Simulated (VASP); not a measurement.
Input of a VASP 6.6.1 run:

INCAR

```
PREC = Accurate
ENCUT = 500
EDIFF = 1E-6
ISMEAR = 1
SIGMA = 0.15
LREAL = False
LASPH = True
NELM = 120
ALGO = Normal
ISIF = 2
LWAVE = False
LCHARG = True
GGA = PS
LELF = True
LVHAR = True
NBANDS = 13
GGA_COMPAT = False
```

Contents of KPOINTS:

```
Automatic mesh
0
Gamma
  5 5 5
```

Contents of POSCAR:

```
Sn
1.0
    4.4458640800      0.0000000000      0.0000000000
    0.0000000000      4.4458640800      0.0000000000
    0.0000000000      0.0000000000      4.4458640800
Sn
1
Direct
    0.0000000000      0.0000000000      0.0000000000
```

Potentials or basis: VASP PAW PBE potentials, release 64 (Sn_d).

Command:

```sh
$ cat potpaw_PBE.64/Sn_d/POTCAR > POTCAR
$ mpirun -np 1 vasp_std > vasp.out
```

(1) Predict the band gap on the k mesh.

(2) Predict the pressure.

Results:

(1) zero (band 7 reaches 1.19 eV, above the bottom of band 8 at -0.81 eV).

(2) -4.2 GPa.

Caveat: the PAW data sets were made with another functional, which shifts forces and pressure a little; spin-orbit coupling is left out, which moves the levels of the heavy elements.

Cost: the PBEsol single point behind this took 10 s of wall time on one MPI rank of Intel Xeon 8259CL. The host was shared with other jobs.
